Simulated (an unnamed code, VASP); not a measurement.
## HfO2: VASP beside the unnamed code

File INCAR:

```
PREC = Accurate
ENCUT = 520
EDIFF = 1E-6
ISMEAR = 0
SIGMA = 0.02
LREAL = F
LASPH = T
NELM = 120
ALGO = Normal
ISIF = 2
LWAVE = F
LCHARG = F
LDIPOL = T
IDIPOL = 3
DIPOL = 0.5 0.5 0.500
GGA = PE
IVDW = 12
NBANDS = 18
GGA_COMPAT = F
NELMDL = -8
```

File KPOINTS:

```
regular mesh
0
Gamma
  9 9 1
```

The input POSCAR:

```
HfO2
1.0
    2.9830000000      0.0000000000      0.0000000000
   -1.4915000000      2.5833537795      0.0000000000
    0.0000000000      0.0000000000     32.0000000000
Hf O
1 2
Direct
    0.0000000000      0.0000000000      0.5000000000
    0.3333333333      0.6666666667      0.5335937500
    0.6666666667      0.3333333333      0.4664062500
```

Input for the unnamed code:

```yaml
crystal:
  lattice:
    - [2.983, 0.0, 0.0]
    - [-1.4915, 2.5833537795, 0.0]
    - [0.0, 0.0, 32.0]
  atoms:
    - { symbol: Hf, position: [0.0, 0.0, 0.5] }
    - { symbol: O, position: [0.3333333333, 0.6666666667, 0.53359375] }
    - { symbol: O, position: [0.6666666667, 0.3333333333, 0.46640625] }
  periodic: [true, true, false]
basis:
  ecutwfc: 420
kpoints:
  mp_grid: { grid: [9, 9, 1] }
hamiltonian:
  xc: pbe
  pseudopotentials: { kind: paw, paw: { folder: soft_1 } }
  dispersion: d3bj
scf:
  occupations: { method: gaussian, width: 0.02 }
output:
  forces: true
  stress: true
  eigenvalues: true
```

Alike in both runs: task single point; functional PBE; dispersion D3(BJ); k mesh 9 × 9 × 1; occupations gaussian, width 0.02 eV; no spin polarisation.

|  | VASP | unnamed code |
| --- | --- | --- |
| version | VASP 6.6.1 | unnamed code |
| potentials or method | VASP PAW PBE potentials, release 64 (Hf_pv, O), cutoff 520 eV | scalar-relativistic, plane waves, PAW |
| valence electrons in the cell | 22 | 38 |

|  | VASP | unnamed code | unnamed code less VASP |
| --- | --- | --- | --- |
| gap on the k mesh at the Fermi level (eV) | 4.57 | 4.46 | -0.107 |
| least direct gap on the mesh (eV) | 5.00 | 4.94 | -0.053 |
| rms of the force components (eV/Å) | 0.139 | 0.263 | +0.1232 |

Atom by atom the forces differ by 0.123 eV/Å (rms over components). One of these differences is far larger than is usual between the two programs; its cause wasn't traced. VASP's potentials hold 22 valence electrons a cell and the unnamed code's 38, so a difference there can come from the potentials and not from the codes.

Neither program's run includes spin-orbit coupling.

Run times:

|  | VASP | unnamed code |
| --- | --- | --- |
| wall time | not given | 5 s |
| run on | 1 core | 1 thread |
| processor | Intel Xeon 6975P-C (Granite Rapids) | Arm Neoverse V2 |
| launch command | `mpirun -np 1 vasp_std > vasp.out` | `dft run input.yaml --threads 1 --pin off --max-ram 3072MiB --backend cpu --events-out ev --progress --plain --runs-dir out` |

Each time is that of a single run on a host shared with other jobs, which can slow it. A run may also have computed things that aren't shown. The unnamed code was a development build. These times show the scale of the cost.
